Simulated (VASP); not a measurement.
# BP in VASP: a series of runs

Runs on BP. Level: PBE. Tasks: single point.

All numbers are computed with VASP 6.6.1; they aren't measurements. Logs are shortened: lines on timing, memory, paths and dates and some standing lists are left out, and cuts for length are marked.

## 1. The cell of the first run

The cell holds a slab with vacuum, 2 atoms: a = 3.097 Å, b = 3.097 Å, c = 28.000 Å, α = 90.00°, β = 90.00°, γ = 120.00°.

## 2. Single point, PBE

The input, INCAR:

```
  ALGO = Normal
  DIPOL = 0.5 0.5 0.500
  EDIFF = 1E-6
  ENCUT = 420
  GGA = PE
  GGA_COMPAT = False
  IDIPOL = 3
  ISIF = 2
  ISMEAR = 0
  LASPH = True
  LCHARG = False
  LDIPOL = True
  LREAL = False
  LWAVE = False
  NBANDS = 11
  NELM = 120
  NELMDL = -8
  PREC = Accurate
  SIGMA = 0.02
```

The input, KPOINTS:

```
k-points
0
Gamma
  12 12 1
```

The input, POSCAR:

```
BP
1.0
    3.0970000000      0.0000000000      0.0000000000
   -1.5485000000      2.6820806755      0.0000000000
    0.0000000000      0.0000000000     28.0000000000
B P
1 1
Direct
    0.3333333333      0.6666666667      0.5000000000
    0.6666666667      0.3333333333      0.5000000000
```

Potentials or basis: VASP PAW PBE potentials, release 64 (B, P).

Launch:

```console
> cat potpaw_PBE.64/B/POTCAR potpaw_PBE.64/P/POTCAR > POTCAR
> mpirun -np 1 vasp_std > vasp.out
```

OUTCAR:

```text
EDIFF = 1E-6
   ENCUT = 420
   GGA = PE
   ISIF = 2
   ISMEAR = 0
   LASPH = True
   LREAL = False
   NELM = 120
   NELMDL = -8
   PREC = Accurate

 ion  position               nearest neighbor table
   1  0.333  0.667  0.500-   2 1.79   2 1.79   2 1.79
   2  0.667  0.333  0.500-   1 1.79   1 1.79   1 1.79

  LATTYP: Found a hexagonal cell.
 ALAT       =     3.0970000000
 C/A-ratio  =     9.0410074265

  Lattice vectors:

 A1 = (   3.0970000000,   0.0000000000,   0.0000000000)
 A2 = (  -1.5485000000,   2.6820806755,   0.0000000000)
 A3 = (   0.0000000000,   0.0000000000,  28.0000000000)

Analysis of symmetry for initial positions (statically):
=====================================================================
 Subroutine PRICEL returns:
 Original cell was already a primitive cell.

 Routine SETGRP: Setting up the symmetry group for a
 hexagonal supercell.

 Subroutine GETGRP returns: Found 12 space group operations
 (whereof 12 operations were pure point group operations)
 out of a pool of 24 trial point group operations.

The static configuration has the point symmetry D_3h.

Analysis of symmetry for dynamics (positions and initial velocities):
=====================================================================
 Subroutine PRICEL returns:
 Original cell was already a primitive cell.

 Routine SETGRP: Setting up the symmetry group for a
 hexagonal supercell.

 Subroutine GETGRP returns: Found 12 space group operations
 (whereof 12 operations were pure point group operations)
 out of a pool of 24 trial point group operations.

The dynamic configuration has the point symmetry D_3h.

 Subroutine INISYM returns: Found 12 space group operations
 (whereof 12 operations are pure point group operations),
 and found     1 'primitive' translations

----------------------------------------------------------------------------------------

                                     Primitive cell

  volume of cell :     232.5793

  direct lattice vectors                    reciprocal lattice vectors
     3.097000000  0.000000000  0.000000000     0.322893122  0.186422431  0.000000000
    -1.548500000  2.682080675  0.000000000     0.000000000  0.372844862  0.000000000
     0.000000000  0.000000000 28.000000000     0.000000000  0.000000000  0.035714286

  length of vectors
     3.097000000  3.097000000 28.000000000     0.372844862  0.372844862  0.035714286

  position of ions in fractional coordinates (direct lattice)
     0.333333333  0.666666667  0.500000000
     0.666666667  0.333333333  0.500000000

  ion indices of the primitive-cell ions
   primitive index   ion index
                 1           1
                 2           2

----------------------------------------------------------------------------------------

 KPOINTS: k-points

Automatic generation of k-mesh.
 Grid dimensions read from file:
 generate k-points for:   12   12    1

 Generating k-lattice:

  Cartesian coordinates                     Fractional coordinates (reciprocal lattice)
     0.026907760  0.015535203  0.000000000     0.083333333  0.000000000  0.000000000
     0.000000000  0.031070405  0.000000000     0.000000000  0.083333333  0.000000000
     0.000000000  0.000000000  0.035714286     0.000000000  0.000000000  1.000000000

  Length of vectors
     0.031070405  0.031070405  0.035714286

  Shift w.r.t. Gamma in fractional coordinates (k-lattice)
     0.000000000  0.000000000  0.000000000

 Subroutine IBZKPT returns following result:
 ===========================================

 Found     19 irreducible k-points:

 Following reciprocal coordinates:
            Coordinates               Weight
  0.000000  0.000000  0.000000      1.000000
  0.083333  0.000000  0.000000      6.000000
  0.166667  0.000000  0.000000      6.000000
  0.250000 -0.000000  0.000000      6.000000
  0.333333  0.000000  0.000000      6.000000
  0.416667 -0.000000  0.000000      6.000000
[... 11 lines left out ...]
  0.333333  0.250000  0.000000     12.000000
  0.333333  0.333333  0.000000      2.000000
   k-points           NKPTS =     19   k-points in BZ     NKDIM =     19   number of bands    NBANDS=     11
   number of dos      NEDOS =    301   number of ions     NIONS =      2
   total plane-waves  NPLWV = 110592
   dimension x,y,z NGX =    24 NGY =   24 NGZ =  192
   dimension x,y,z NGXF=    48 NGYF=   48 NGZF=  384
   ions per type =               1   1
   NGX,Y,Z   is equivalent  to a cutoff of  12.88, 12.88, 11.40 a.u.
   NGXF,Y,Z  is equivalent  to a cutoff of  25.77, 25.77, 22.80 a.u.
 SYSTEM =  unknown system
   PREC   = accura    normal or accurate (medium, high low for compatibility)
   ISTART =      0    job   : 0-new  1-cont  2-samecut
   ICHARG =      2    charge: 1-file 2-atom 10-const
   ISPIN  =      1    spin polarized calculation?
   LNONCOLLINEAR =      F non collinear calculations
   LSORBIT =      F    spin-orbit coupling
   LASPH  =      T    aspherical Exc in radial PAW
   ENCUT  =  420.0 eV  30.87 Ry    5.56 a.u.   5.18  5.18 46.79*2*pi/ulx,y,z
   NELM   =    120;   NELMIN=  2; NELMDL= -8     # of ELM steps
   EDIFF  = 0.1E-05   stopping-criterion for ELM
   LREAL  =      F    real-space projection
   EDIFFG = 0.1E-04   stopping-criterion for IOM
   NSW    =      0    number of steps for IOM
   IBRION =     -1    ionic relax: 0-MD 1-quasi-New 2-CG
   NFREE  =      0    steps in history (QN), initial steepest desc. (CG)
   ISIF   =      2    stress and relaxation
   ISYM   =      2    0-nonsym 1-usesym 2-fastsym
   POTIM  = 0.5000    time-step for ionic-motion
   TEBEG  =    0.0;   TEEND  =   0.0 temperature during run
   PSTRESS=    0.0 pullay stress
   NELECT =       8.0000    total number of electrons
   NUPDOWN=      -1.0000    fix difference up-down
   EMIN   =  10.00;   EMAX   =-10.00  energy-range for DOS
   EFERMI =   0.00;   METHOD = LEGACY
   ISMEAR =     0;   SIGMA  =   0.02  broadening in eV -4-tet -1-fermi 0-gaus
   EFERMI_NEDOS =   21; number of points for ismear=-14 and -15
   IALGO  =     38    algorithm
   IMIX   =      4    mixing-type and parameters
     AMIX     =   0.40;   BMIX     =  1.00
     AMIX_MAG =   1.60;   BMIX_MAG =  1.00
  volume/ion in A,a.u.               =     116.29       784.76
  Fermi-wavevector in a.u.,A,eV,Ry     =   0.532412  1.006113  3.856741  0.283462
  Thomas-Fermi vector in A             =   1.555886
   LORBIT       =      0    0 simple, 1 ext, 2 COOP (PROOUT), +10 PAW based schemes
   GGA     = PE    functional components
   LHFCALC =     F    Hartree Fock is set to
   AEXX    =    0.0000 exact exchange contribution
   IVDW    =     0    specifies the selected vdW correction
   LEPSILON=     F    determine dielectric tensor
   LRPA    =     F    only Hartree local field effects (RPA)
 non-spin polarized calculation
 Gauss-broadening in eV      SIGMA  =   0.02
  energy-cutoff  :      420.00
  volume of cell :      232.58
 maximum number of plane-waves:      4577
 NGX is ok and might be reduce to    24
   NGX = 11   NGY = 11   NGZ = 93

 number of electron       7.9999999 magnetization

 dipolmoment           0.000000      0.000000      0.000000 electrons x Angstroem

 Free energy of the ion-electron system (eV)
  ---------------------------------------------------
  ext. energy  EPLUGINS =         0.00000000
  ---------------------------------------------------
  free energy    TOTEN  =       -12.02338535 eV

  energy without entropy =      -12.02338535  energy(sigma->0) =      -12.02338535

 E-fermi :  -3.5925     XC(G=0):  -1.5771

 val. band max:       -3.7301410981   @ k =   0.3333   0.3333   0.0000
 cond. band min:      -2.9550495350   @ k =   0.3333   0.3333   0.0000
 fundamental gap:      0.7750915631
 Fermi energy:        -3.5924723191

 k-point     1 :       0.0000    0.0000    0.0000
  band No.  band energies     occupation
      1     -18.0151      2.00000
      2      -8.3721      2.00000
      3      -5.3244      2.00000
      4      -5.3244      2.00000
      5      -0.2054      0.00000
      6       0.9474      0.00000
      7       1.2195      0.00000
      8       1.2445      0.00000
      9       1.2445      0.00000
     10       1.6247      0.00000
     11       1.7926      0.00000

 k-point     2 :       0.0833    0.0000    0.0000
  band No.  band energies     occupation
      1     -17.9003      2.00000
      2      -8.2472      2.00000
      3      -5.8684      2.00000
      4      -5.5517      2.00000
      5      -0.0746      0.00000
      6       1.0751      0.00000
      7       1.0901      0.00000
      8       1.3668      0.00000
      9       1.7164      0.00000
     10       1.7688      0.00000
     11       1.9472      0.00000

 k-point     3 :       0.1667    0.0000    0.0000
  band No.  band energies     occupation
      1     -17.5588      2.00000
      2      -7.8751      2.00000
      3      -7.1785      2.00000
      4      -6.0723      2.00000
      5       0.2682      0.00000
      6       0.7443      0.00000
      7       1.5161      0.00000
      8       1.8015      0.00000
      9       2.2001      0.00000
     10       2.3847      0.00000
     11       2.9657      0.00000
[... 197 lines left out ...]
 k-point    18 :       0.3333    0.2500    0.0000
  band No.  band energies     occupation
      1     -14.4677      2.00000
      2     -11.8361      2.00000
      3      -9.9750      2.00000
      4      -4.3285      2.00000
      5      -2.4136      0.00000
      6       2.9706      0.00000
      7       3.1858      0.00000
      8       4.5619      0.00000
      9       5.8269      0.00000
     10       6.3570      0.00000
     11       6.5923      0.00000

 k-point    19 :       0.3333    0.3333    0.0000
  band No.  band energies     occupation
      1     -14.1594      2.00000
      2     -11.8797      2.00000
      3     -10.5000      2.00000
      4      -3.7301      2.00000
      5      -2.9550      0.00000
      6       2.5634      0.00000
      7       3.9666      0.00000
      8       5.0731      0.00000
      9       6.4956      0.00000
     10       7.5771      0.00000
     11       7.6118      0.00000

------------------------ aborting loop because EDIFF is reached ----------------------------------------

 vacuum level on the upper side and lower side of the slab       (xc-potential included)        -0.011        -0.011

  FORCE on cell =-STRESS in cart. coord.  units (eV):
  Direction    XX          YY          ZZ          XY          YZ          ZX
  --------------------------------------------------------------------------------------
  -------------------------------------------------------------------------------------
  Total        4.1514734      4.1514734     -0.0042815      0.0000000     -0.0000000      0.0000000
  in kB       28.5984023     28.5984023     -0.0294943      0.0000000     -0.0000000      0.0000000
  external PRESSURE =      19.0557701 kB  Pullay stress =       0.0000000 kB

 VOLUME and BASIS-vectors are now :
 -----------------------------------------------------------------------------
  energy-cutoff  :      420.00
  volume of cell :      232.58
      direct lattice vectors                 reciprocal lattice vectors
     3.097000000  0.000000000  0.000000000     0.322893122  0.186422431  0.000000000
    -1.548500000  2.682080675  0.000000000     0.000000000  0.372844862  0.000000000
     0.000000000  0.000000000 28.000000000     0.000000000  0.000000000  0.035714286

 POSITION                                       TOTAL-FORCE (eV/Angst)
 -----------------------------------------------------------------------------------
     -0.00000      1.78805     14.00000        -0.000000     -0.000000      0.000000
      1.54850      0.89403     14.00000         0.000000      0.000000      0.000000
 -----------------------------------------------------------------------------------
    total drift:                               -0.000000      0.000000      0.000000

  FREE ENERGIE OF THE ION-ELECTRON SYSTEM (eV)
  ---------------------------------------------------
  free  energy   TOTEN  =       -12.0233853527 eV

  energy  without entropy=      -12.0233853527  energy(sigma->0) =      -12.02338535

 vacuum level on the upper side and lower side of the slab         1.184         1.184
```

Wall time 2.3 min (1 thread of Intel Xeon 8259CL, shared host); peak memory 0.32 GiB.

What came out:

| Item | Value |
| --- | --- |
| Free energy | -12.0234 eV |
| Band gap on the k mesh | 0.78 eV |

Levels at points of the mesh, in eV from the valence-band top:
| k point | band 2 | band 3 | band 4 | band 5 | band 6 | band 7 |
| --- | --- | --- | --- | --- | --- | --- |
| (0.00, 0.00, 0.00) | -4.64 | -1.59 | -1.59 | 3.52 | 4.68 | 4.95 |
| (0.50, 0.00, 0.00) | -8.74 | -3.77 | -1.21 | 1.37 | 3.19 | 7.96 |

Caveat: semilocal functionals underestimate gaps, and a narrow one can read as zero.

## 3. Single point, PBE

This run uses another cell than the first one.

The input, INCAR:

```
  PREC = Accurate
  ENCUT = 420
  EDIFF = 1E-6
  ISMEAR = 0
  SIGMA = 0.02
  LREAL = F
  LASPH = T
  NELM = 120
  ALGO = Normal
  ISIF = 2
  LWAVE = F
  LCHARG = F
  LDIPOL = T
  IDIPOL = 3
  DIPOL = 0.5 0.5 0.500
  GGA = PE
  NBANDS = 11
  GGA_COMPAT = F
  NELMDL = -8
```

The input, KPOINTS:

```
regular mesh
0
Gamma
  12 12 1
```

The input, POSCAR:

```
BP
1.0
    3.1590000000      0.0000000000      0.0000000000
   -1.5795000000      2.7357742506      0.0000000000
    0.0000000000      0.0000000000     28.0000000000
B P
1 1
Direct
    0.3333333333      0.6666666667      0.5000000000
    0.6666666667      0.3333333333      0.5000000000
```

Potentials or basis: VASP PAW PBE potentials, release 64 (B, P).

Launch:

```console
> cat potpaw_PBE.64/B/POTCAR potpaw_PBE.64/P/POTCAR > POTCAR
> mpirun -np 1 vasp_std > vasp.out
```

Run time: 37 s. Hardware: 1 thread of Intel Xeon 6975P-C (Granite Rapids), shared host; peak memory 0.31 GiB.

The run converged. Its results:

```
Free energy            : -12.1410 eV
Band gap on the k mesh : 0.85 eV
```

Levels at points of the mesh, in eV from the valence-band top:
```
           k point  band 1  band 2  band 3  band 4  band 5  band 6  band 7  band 8  band 9
(0.00, 0.00, 0.00)  -13.95   -4.36   -1.62   -1.62    3.66    4.79    4.81    4.81    5.06
(0.50, 0.00, 0.00)  -11.01   -8.50   -3.69   -1.12    1.43    3.01    7.90    8.86    9.46
```

(Continued in part 2 of 2.)
